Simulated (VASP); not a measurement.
A run of VASP 6.6.1 is set up as follows.

File INCAR:

```
PREC = Accurate ; ENCUT = 600
EDIFF = 1E-6 ; ISMEAR = 0
SIGMA = 0.01 ; LREAL = False
LASPH = True ; NELM = 120
ALGO = Normal ; ISIF = 2
LWAVE = False ; LCHARG = False
GGA = PS ; NBANDS = 15
GGA_COMPAT = False
```

The input KPOINTS:

```
regular mesh
0
Gamma
  10 10 10
```

File POSCAR:

```
YN
1.0
    0.0000000000      2.4526188226      2.4169883819
    2.4526188226      0.0000000000      2.4169883819
    2.4526188226      2.4526188226      0.0000000000
Y N
1 1
Direct
    0.0000000000      0.0000000000      0.0000000000
    0.5000000000      0.5000000000      0.5000000000
```

Potentials or basis: VASP PAW PBE potentials, release 64 (Y_sv, N).

Launch:

```sh
$ cat potpaw_PBE.64/Y_sv/POTCAR potpaw_PBE.64/N/POTCAR > POTCAR
$ mpirun -np 1 vasp_std > vasp.out
```

Question: What does it give for the band gap on the k mesh?

Answer: 0.03 eV, indirect (least direct gap 0.45 eV).

Question: What does it give for the pressure?

Answer: -2.7 GPa.

Stress tensor (GPa, compression positive):
```
-3.89  0.00  0.00
 0.00 -3.89  0.00
 0.00  0.00 -0.23
```

Caveat: the cell differs from its parent crystal (strained cell); the PAW data sets were made with another functional, which shifts forces and pressure a little. A k mesh can miss the band edges.

The PBEsol single point behind this (2 atoms in its input) needed 23 s on one MPI rank of Intel Xeon 6975P-C (Granite Rapids). The host was shared, so the time is rough.
